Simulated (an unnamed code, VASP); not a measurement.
## PtSe2: VASP beside the unnamed code

```
Pt Se
1.0
     3.72400    0.00000    0.00000
    -1.86200    3.22508    0.00000
     0.00000    0.00000    5.06200
Pt Se
1 2
Direct
  0.00000 0.00000 0.00000
  0.33333 0.66667 0.25000
  0.66667 0.33333 0.75000
```

Alike in both runs: task relaxation of cell and atoms; functional PBE; k mesh 12 × 12 × 8; occupations gaussian, width 0.1 eV; no spin polarisation.

|  | VASP | unnamed code |
| --- | --- | --- |
| version | VASP 6.6.1 | unnamed code |
| potentials or method | VASP PAW PBE potentials, release 64 (Pt, Se) | scalar-relativistic, plane waves, PAW |
| plane-wave cutoff (eV) | 500 | 420 |
| valence electrons in the cell | 22 | 50 |

|  | VASP | unnamed code | unnamed code less VASP |
| --- | --- | --- | --- |
| gap on the k mesh at the Fermi level, each at its own relaxed structure (eV) | 0.65 | 0.89 | +0.243 |
| relaxed volume (Å³/atom) | 25.09 | 26.52 | +1.426 |
| relaxed length of the cell vector where the two differ most in proportion (Å) | 6.165 | 6.527 | +0.3621 |

One of these differences is far larger than is usual between the two programs; its cause wasn't traced. VASP's potentials hold 22 valence electrons a cell and the unnamed code's 50, so a difference there can come from the potentials and not from the codes.

Neither program's run includes spin-orbit coupling. Noted on VASP's run: the volume moved by over 15 %.

How long it took:

- unnamed code: 271 s of wall time on 1 thread of an Intel Xeon Platinum 8488C (Sapphire Rapids), started by `dft run input.yaml --threads 1 --pin off --max-ram 2560MiB --backend cpu --events-out ev --progress --plain --runs-dir out`.

Each run was timed once on a shared host, so it is rough. The unnamed code's time covers its whole relaxation, of 20 steps. The unnamed code was a development build.
